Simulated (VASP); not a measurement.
Write the native input for VASP 6.6.1 that does the following.

| Property | Result |
| --- | --- |
| Task | single point |
| Functional | PBE |
| Potentials or basis | VASP PAW PBE potentials, release 64 (As, S) |
| Cutoff | 500 eV |
| k mesh | 6 × 6 × 6 |
| Occupations | gaussian, width 0.1 eV |
| Spin | no spin polarisation |
| Dipole correction | no |
| Further INCAR settings | ALGO = Normal; EDIFF = 1e-06; NBANDS = 20 |

The structure of AsS3 lies in POSCAR:

```
AsS3
1.0
    0.0000000000      3.2112184650      3.2112184650
    3.2112184650      0.0000000000      3.2112184650
    3.2112184650      3.2112184650      0.0000000000
As S
1 3
Direct
    0.0000000000      0.0000000000      0.0000000000
    0.5000000000      0.5000000000      0.5000000000
    0.2500000000      0.2500000000      0.2500000000
    0.7500000000      0.7500000000      0.7500000000
```

The input as run:

INCAR

```
PREC     = Accurate       # precision mode
ENCUT    = 500            # plane-wave cutoff, eV
EDIFF    = 1E-6           # SCF threshold, eV
ISMEAR   = 0              # smearing method
SIGMA    = 0.1            # smearing width, eV
LREAL    = False          # projectors in reciprocal space
LASPH    = True           # aspherical terms in the spheres
NELM     = 120            # most SCF steps
ALGO     = Normal         # electronic algorithm
ISIF     = 2              # what is computed and relaxed
LWAVE    = False          # write WAVECAR
LCHARG   = False          # write CHGCAR
GGA      = PE             # functional
NBANDS   = 20             # bands
GGA_COMPAT= False
```

KPOINTS

```
regular mesh
0
Gamma
  6 6 6
```

Potentials or basis: VASP PAW PBE potentials, release 64 (As, S).

Run with:

```bash
$ cat potpaw_PBE.64/As/POTCAR potpaw_PBE.64/S/POTCAR > POTCAR
$ mpirun -np 1 vasp_std > vasp.out
```

Results of the run:

The pressure is 0.2 GPa and the band gap on the k mesh is zero (an odd number of electrons rules out a gap without spin polarisation).

Caveat: an odd number of electrons without spin polarisation forces a metal; a magnetic or distorted state may lie lower.

Wall time 21 s on 1 thread of Intel Xeon 8481C, with other jobs on the host, peak memory 0.2 GiB.
